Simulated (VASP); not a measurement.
Input of a VASP 6.6.1 run:

INCAR

```
SYSTEM = FeSi
  PREC = Accurate
  ENCUT = 520
  EDIFF = 1E-6
  ISMEAR = 0
  SIGMA = 0.1
  LREAL = .FALSE.
  LASPH = .TRUE.
  NELM = 150
  ALGO = Normal
  ISIF = 2
  LWAVE = .FALSE.
  LCHARG = .TRUE.
  ISPIN = 2
  MAGMOM = 3 -3 0 0
  LORBIT = 11
  LMAXMIX = 4
  GGA = PE
  LELF = .TRUE.
  LVHAR = .TRUE.
  NBANDS = 24
```

File KPOINTS:

```
Automatic mesh
0
G
  14 14 7
  0 0 0
```

The input POSCAR:

```
FeSi
1.0
    0.0000000000      2.5876982554      2.5876982554
    2.5876982554      0.0000000000      2.5876982554
    5.1753965107      5.1753965107      0.0000000000
Fe Si
2 2
Direct
    1.0000000000      0.0000000000      0.0000000000
    1.0000000000      0.0000000000      0.5000000000
    0.2500000000      0.2500000000      0.1250000000
    0.2500000000      0.2500000000      0.6250000000
```

Potentials or basis: VASP PAW PBE potentials, release 64 (Fe, Si).

Run with:

```bash
$ cat potpaw_PBE.64/Fe/POTCAR potpaw_PBE.64/Si/POTCAR > POTCAR
$ mpirun -np 1 vasp_std > vasp.out
```

Q: Predict the pressure.

A: 0.1 GPa.

Q: Predict the band gap on the k mesh.

A: Zero (filled and empty bands overlap).

Q: What does it give for the site moments?

A: Fe +1.25, -1.25; Si -0.05, +0.05 μB.

Q: What does it give for the net moment?

A: 0.00 μB per cell.

Stress tensor (GPa, compression positive):
```
 0.11  0.24 -0.24
 0.24  0.11 -0.24
-0.24 -0.24  0.11
```

Caveat: the antiferromagnetic order is the one typed at the start, and another may lie lower.

The PBE single point behind this (4 atoms in its input) took 7.9 min of wall time on one MPI rank of Intel Xeon (Emerald Rapids). The host was shared with other jobs.
